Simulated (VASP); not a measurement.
# Si (Fd-3m) in VASP: single point with r2SCAN

Aim: the single point of Si with r2SCAN.

Everything below comes from runs of VASP 6.6.1. Logs are shortened: lines on timing, memory, paths and dates and some standing lists are left out, and cuts for length are marked.

## (1) The cell of the first run

It takes space group Fd-3m (No. 227, cubic). The conventional cell has a = 5.470 Å, b = 5.470 Å, c = 5.470 Å, α = 90.00°, β = 90.00°, γ = 90.00°. Within 3.1 Å of Si (site symmetry -43m) lie 4 Si at 2.37 Å.

## (2) Single point, r2SCAN

File POSCAR:

```
Si
1.0
    0.0000000000      2.7348634867      2.7348634867
    2.7348634867      0.0000000000      2.7348634867
    2.7348634867      2.7348634867      0.0000000000
Si
2
Direct
    0.7500000000      0.7500000000      0.7500000000
    0.5000000000      0.5000000000      0.5000000000
```

File INCAR.step1:

```
SYSTEM = Si
PREC = Accurate ; ENCUT = 550
ISMEAR = -1 ; SIGMA = 0.01
LREAL = .False. ; LASPH = .True.
NELM = 120 ; ISYM = 0
NBANDS = 11 ; GGA = PE
ALGO = Normal ; EDIFF = 1E-5
LWAVE = .True. ; LCHARG = .False.
GGA_COMPAT = .False.
```

File INCAR.step2:

```
SYSTEM = Si
PREC = Accurate ; ENCUT = 550
EDIFF = 1E-6 ; ISMEAR = -1
SIGMA = 0.01 ; LREAL = .False.
LASPH = .True. ; NELM = 120
ALGO = Normal ; ISIF = 2
LWAVE = .False. ; LCHARG = .False.
METAGGA = R2SCAN ; LMIXTAU = .True.
ISYM = 0 ; NBANDS = 11
ISTART = 1 ; GGA_COMPAT = .False.
```

File KPOINTS:

```
Automatic mesh
0
Gamma
  6 6 6
  0.5 0.5 0.5
```

Potentials or basis: VASP PAW PBE potentials, release 64 (Si).

Command:

```sh
cat potpaw_PBE.64/Si/POTCAR > POTCAR
cp INCAR.step1 INCAR
mpirun -np 1 vasp_std > vasp.out
cp INCAR.step2 INCAR
mpirun -np 1 vasp_std > vasp.out
```

OUTCAR:

```text
SYSTEM = Si
   PREC = Accurate
   ENCUT = 550
   EDIFF = 1E-6
   ISMEAR = -1
   LREAL = .False.
   LASPH = .True.
   NELM = 120
   ISIF = 2
   METAGGA = R2SCAN
   ISYM = 0
   ISTART = 1

 ion  position               nearest neighbor table
   1  0.750  0.750  0.750-   2 2.37   2 2.37   2 2.37   2 2.37
   2  0.500  0.500  0.500-   1 2.37   1 2.37   1 2.37   1 2.37

IMPORTANT INFORMATION: All symmetrisations will be switched off!
NOSYMM: (Re-)initialisation of all symmetry stuff for point group C_1.

----------------------------------------------------------------------------------------

                                     Primitive cell

  volume of cell :      40.9107

  direct lattice vectors                    reciprocal lattice vectors
     0.000000000  2.734863487  2.734863487    -0.182824482  0.182824482  0.182824482
     2.734863487  0.000000000  2.734863487     0.182824482 -0.182824482  0.182824482
     2.734863487  2.734863487  0.000000000     0.182824482  0.182824482 -0.182824482

  length of vectors
     3.867681034  3.867681034  3.867681034     0.316661292  0.316661292  0.316661292

  position of ions in fractional coordinates (direct lattice)
     0.750000000  0.750000000  0.750000000
     0.500000000  0.500000000  0.500000000

  ion indices of the primitive-cell ions
   primitive index   ion index
                 1           1
                 2           2

----------------------------------------------------------------------------------------

 KPOINTS: Automatic mesh

Automatic generation of k-mesh.
 Grid dimensions read from file:
 generate k-points for:    6    6    6

 Generating k-lattice:

  Cartesian coordinates                     Fractional coordinates (reciprocal lattice)
    -0.030470747  0.030470747  0.030470747     0.166666667  0.000000000  0.000000000
     0.030470747 -0.030470747  0.030470747     0.000000000  0.166666667  0.000000000
     0.030470747  0.030470747 -0.030470747     0.000000000  0.000000000  0.166666667

  Length of vectors
     0.052776882  0.052776882  0.052776882

  Shift w.r.t. Gamma in fractional coordinates (k-lattice)
     0.500000000  0.500000000  0.500000000

 Subroutine IBZKPT returns following result:
 ===========================================

 Found    432 irreducible k-points:

 Following reciprocal coordinates:
            Coordinates               Weight
  0.083333  0.083333  0.083333      2.000000
  0.083333  0.000000  0.000000      2.000000
  0.000000  0.000000 -0.083333      2.000000
  0.000000  0.083333  0.000000      2.000000
  0.250000  0.083333  0.083333      2.000000
  0.083333  0.250000  0.083333      2.000000
[... 16 lines left out ...]
  0.000000  0.333333 -0.083333      2.000000
  0.333333  0.000000 -0.083333      2.000000
 [... further k-points ...]
   k-points           NKPTS =    432   k-points in BZ     NKDIM =    432   number of bands    NBANDS=     11
   number of dos      NEDOS =    301   number of ions     NIONS =      2
   total plane-waves  NPLWV =  27000
   dimension x,y,z NGX =    30 NGY =   30 NGZ =   30
   dimension x,y,z NGXF=    60 NGYF=   60 NGZF=   60
   ions per type =               2
   NGX,Y,Z   is equivalent  to a cutoff of  12.90, 12.90, 12.90 a.u.
   NGXF,Y,Z  is equivalent  to a cutoff of  25.79, 25.79, 25.79 a.u.
 SYSTEM =  Si
   PREC   = accura    normal or accurate (medium, high low for compatibility)
   ISTART =      1    job   : 0-new  1-cont  2-samecut
   ICHARG =      0    charge: 1-file 2-atom 10-const
   ISPIN  =      1    spin polarized calculation?
   LNONCOLLINEAR =      F non collinear calculations
   LSORBIT =      F    spin-orbit coupling
   LASPH  =      T    aspherical Exc in radial PAW
   ENCUT  =  550.0 eV  40.42 Ry    6.36 a.u.   7.40  7.40  7.40*2*pi/ulx,y,z
   NELM   =    120;   NELMIN=  2; NELMDL=  0     # of ELM steps
   EDIFF  = 0.1E-05   stopping-criterion for ELM
   LREAL  =      F    real-space projection
   EDIFFG = 0.1E-04   stopping-criterion for IOM
   NSW    =      0    number of steps for IOM
   IBRION =     -1    ionic relax: 0-MD 1-quasi-New 2-CG
   NFREE  =      0    steps in history (QN), initial steepest desc. (CG)
   ISIF   =      2    stress and relaxation
   ISYM   =      0    0-nonsym 1-usesym 2-fastsym
   POTIM  = 0.5000    time-step for ionic-motion
   TEBEG  =    0.0;   TEEND  =   0.0 temperature during run
   PSTRESS=    0.0 pullay stress
   NELECT =       8.0000    total number of electrons
   NUPDOWN=      -1.0000    fix difference up-down
   EMIN   =  10.00;   EMAX   =-10.00  energy-range for DOS
   EFERMI =   0.00;   METHOD = LEGACY
   ISMEAR =    -1;   SIGMA  =   0.01  broadening in eV -4-tet -1-fermi 0-gaus
   EFERMI_NEDOS =   21; number of points for ismear=-14 and -15
   IALGO  =     38    algorithm
   IMIX   =      4    mixing-type and parameters
     AMIX     =   0.40;   BMIX     =  1.00
     AMIX_MAG =   1.60;   BMIX_MAG =  1.00
  volume/ion in A,a.u.               =      20.46       138.04
  Fermi-wavevector in a.u.,A,eV,Ry     =   0.950224  1.795662 12.285041  0.902925
  Thomas-Fermi vector in A             =   2.078580
   LORBIT       =      0    0 simple, 1 ext, 2 COOP (PROOUT), +10 PAW based schemes
   METAGGA = R2SCAN    functional components
   LHFCALC =     F    Hartree Fock is set to
   AEXX    =    0.0000 exact exchange contribution
   IVDW    =     0    specifies the selected vdW correction
   LEPSILON=     F    determine dielectric tensor
   LRPA    =     F    only Hartree local field effects (RPA)
 non-spin polarized calculation
  energy-cutoff  :      550.00
  volume of cell :       40.91
 maximum number of plane-waves:      1224
 NGX is ok and might be reduce to    30

 number of electron       8.0000001 magnetization

 Free energy of the ion-electron system (eV)
  ---------------------------------------------------
  ext. energy  EPLUGINS =         0.00000000
  ---------------------------------------------------
  free energy    TOTEN  =       -17.54696190 eV

  energy without entropy =      -17.54696190  energy(sigma->0) =      -17.54696190

 E-fermi :   5.6127     XC(G=0):  -9.7697

 val. band max:        5.3726966808   @ k =   0.0833   0.0000   0.0000
 cond. band min:       6.5421388686   @ k =   0.5000   0.0833   0.5000
 fundamental gap:      1.1694421878
 Fermi energy:         5.6127130917

 k-point     1 :       0.0833    0.0833    0.0833
  band No.  band energies     occupation
      1      -6.7595      2.00000
      2       4.6517      2.00000
      3       5.3727      2.00000
      4       5.3727      2.00000
      5       8.3489      0.00000
      6       8.4882      0.00000
      7       8.4882      0.00000
      8       9.8979      0.00000
      9      13.3761      0.00000
     10      13.3761      0.00000
     11      14.5057      0.00000

 k-point     2 :       0.0833    0.0000    0.0000
  band No.  band energies     occupation
      1      -6.7595      2.00000
      2       4.6517      2.00000
      3       5.3727      2.00000
      4       5.3727      2.00000
      5       8.3489      0.00000
      6       8.4882      0.00000
      7       8.4882      0.00000
      8       9.8979      0.00000
      9      13.3761      0.00000
     10      13.3761      0.00000
     11      14.5057      0.00000

 k-point     3 :       0.0000    0.0000   -0.0833
  band No.  band energies     occupation
      1      -6.7595      2.00000
      2       4.6517      2.00000
      3       5.3727      2.00000
      4       5.3727      2.00000
      5       8.3489      0.00000
      6       8.4882      0.00000
      7       8.4882      0.00000
      8       9.8979      0.00000
      9      13.3761      0.00000
     10      13.3761      0.00000
     11      14.5057      0.00000

 k-point     4 :       0.0000    0.0833    0.0000
  band No.  band energies     occupation
      1      -6.7595      2.00000
      2       4.6517      2.00000
      3       5.3727      2.00000
      4       5.3727      2.00000
      5       8.3489      0.00000
      6       8.4882      0.00000
      7       8.4882      0.00000
      8       9.8979      0.00000
      9      13.3761      0.00000
     10      13.3761      0.00000
     11      14.5057      0.00000

 k-point     5 :       0.2500    0.0833    0.0833
  band No.  band energies     occupation
      1      -6.2653      2.00000
      2       2.5049      2.00000
      3       4.1066      2.00000
      4       5.1480      2.00000
      5       8.4941      0.00000
      6       8.9065      0.00000
      7       9.2988      0.00000
      8      11.6532      0.00000
      9      12.3651      0.00000
     10      13.9010      0.00000
     11      15.7612      0.00000

 k-point     6 :       0.0833    0.2500    0.0833
  band No.  band energies     occupation
      1      -6.2653      2.00000
      2       2.5049      2.00000
      3       4.1066      2.00000
      4       5.1480      2.00000
      5       8.4941      0.00000
      6       8.9065      0.00000
      7       9.2988      0.00000
      8      11.6532      0.00000
      9      12.3651      0.00000
     10      13.9010      0.00000
     11      15.7612      0.00000

 k-point     7 :       0.0833    0.0833    0.2500
  band No.  band energies     occupation
      1      -6.2653      2.00000
      2       2.5049      2.00000
      3       4.1066      2.00000
      4       5.1480      2.00000
      5       8.4941      0.00000
      6       8.9065      0.00000
      7       9.2988      0.00000
      8      11.6532      0.00000
      9      12.3651      0.00000
     10      13.9010      0.00000
     11      15.7612      0.00000

 k-point     8 :       0.0833    0.0000   -0.1667
  band No.  band energies     occupation
      1      -6.2653      2.00000
      2       2.5049      2.00000
      3       4.1066      2.00000
      4       5.1480      2.00000
      5       8.4941      0.00000
      6       8.9065      0.00000
      7       9.2987      0.00000
      8      11.6532      0.00000
      9      12.3651      0.00000
     10      13.9010      0.00000
     11      15.7612      0.00000
[... 141 lines left out ...]
 k-point    19 :       0.0833    0.0833    0.4167
  band No.  band energies     occupation
      1      -5.1350      2.00000
      2      -0.3584      2.00000
      3       3.6238      2.00000
      4       4.4821      2.00000
      5       7.9934      0.00000
      6       9.3284      0.00000
      7       9.3848      0.00000
      8      13.4855      0.00000
      9      13.5367      0.00000
     10      15.2272      0.00000
     11      16.6075      0.00000

 k-point    20 :       0.0833    0.0000   -0.3333
  band No.  band energies     occupation
      1      -5.1350      2.00000
      2      -0.3584      2.00000
      3       3.6238      2.00000
      4       4.4821      2.00000
      5       7.9934      0.00000
      6       9.3284      0.00000
      7       9.3848      0.00000
      8      13.4855      0.00000
      9      13.5367      0.00000
     10      15.2272      0.00000
     11      16.6075      0.00000

 k-point    21 :       0.4167    0.3333    0.3333
  band No.  band energies     occupation
      1      -5.1350      2.00000
      2      -0.3584      2.00000
      3       3.6238      2.00000
      4       4.4821      2.00000
      5       7.9934      0.00000
      6       9.3284      0.00000
      7       9.3848      0.00000
      8      13.4855      0.00000
      9      13.5367      0.00000
     10      15.2272      0.00000
     11      16.6075      0.00000

 k-point    22 :       0.0833   -0.3333    0.0000
  band No.  band energies     occupation
      1      -5.1350      2.00000
      2      -0.3584      2.00000
      3       3.6238      2.00000
      4       4.4821      2.00000
      5       7.9934      0.00000
      6       9.3284      0.00000
      7       9.3848      0.00000
      8      13.4855      0.00000
      9      13.5367      0.00000
     10      15.2272      0.00000
     11      16.6075      0.00000

 k-point    23 :       0.0000    0.3333   -0.0833
  band No.  band energies     occupation
      1      -5.1350      2.00000
      2      -0.3584      2.00000
      3       3.6238      2.00000
      4       4.4821      2.00000
      5       7.9934      0.00000
      6       9.3284      0.00000
      7       9.3848      0.00000
      8      13.4855      0.00000
      9      13.5367      0.00000
     10      15.2272      0.00000
     11      16.6075      0.00000

 k-point    24 :       0.3333    0.0000   -0.0833
  band No.  band energies     occupation
      1      -5.1350      2.00000
      2      -0.3584      2.00000
      3       3.6238      2.00000
      4       4.4821      2.00000
      5       7.9934      0.00000
      6       9.3284      0.00000
      7       9.3848      0.00000
      8      13.4855      0.00000
      9      13.5367      0.00000
     10      15.2272      0.00000
     11      16.6075      0.00000

 [... further k-points ...]

------------------------ aborting loop because EDIFF is reached ----------------------------------------

  FORCE on cell =-STRESS in cart. coord.  units (eV):
  Direction    XX          YY          ZZ          XY          YZ          ZX
  --------------------------------------------------------------------------------------
  -------------------------------------------------------------------------------------
  Total       -0.3960539     -0.3960539     -0.3960541     -0.0000060     -0.0000061     -0.0000060
  in kB      -15.5105742    -15.5105748    -15.5105833     -0.0002348     -0.0002375     -0.0002355
  external PRESSURE =     -15.5105774 kB  Pullay stress =       0.0000000 kB

 VOLUME and BASIS-vectors are now :
 -----------------------------------------------------------------------------
  energy-cutoff  :      550.00
  volume of cell :       40.91
      direct lattice vectors                 reciprocal lattice vectors
     0.000000000  2.734863487  2.734863487    -0.182824482  0.182824482  0.182824482
     2.734863487  0.000000000  2.734863487     0.182824482 -0.182824482  0.182824482
     2.734863487  2.734863487  0.000000000     0.182824482  0.182824482 -0.182824482

 POSITION                                       TOTAL-FORCE (eV/Angst)
 -----------------------------------------------------------------------------------
      4.10230      4.10230      4.10230         0.000001      0.000001      0.000001
      2.73486      2.73486      2.73486        -0.000001     -0.000001     -0.000001
 -----------------------------------------------------------------------------------
    total drift:                               -0.000000     -0.000000     -0.000000

  FREE ENERGIE OF THE ION-ELECTRON SYSTEM (eV)
  ---------------------------------------------------
  free  energy   TOTEN  =       -17.5469619029 eV

  energy  without entropy=      -17.5469619029  energy(sigma->0) =      -17.54696190
```

Run time: 11 min. Hardware: 1 thread of Intel Xeon 8481C, shared host; peak memory 0.29 GiB.

What came out:

| Quantity | Value |
| --- | --- |
| Free energy | -17.5470 eV |
| Pressure | -1.6 GPa |
| Band gap on the k mesh | 1.17 eV (least direct gap 2.98 eV) |

Levels at points of the mesh, in eV from the valence-band top:
```csv
k point,band 1,band 2,band 3,band 4,band 5,band 6,band 7,band 8
"(0.08, 0.08, 0.08)",-12.13,-0.72,0.00,0.00,2.98,3.12,3.12,4.53
```

Caveat: the PAW data sets were made with another functional, which shifts forces and pressure a little; a shifted mesh leaves out Γ, where band edges can lie. A k mesh can miss the band edges.
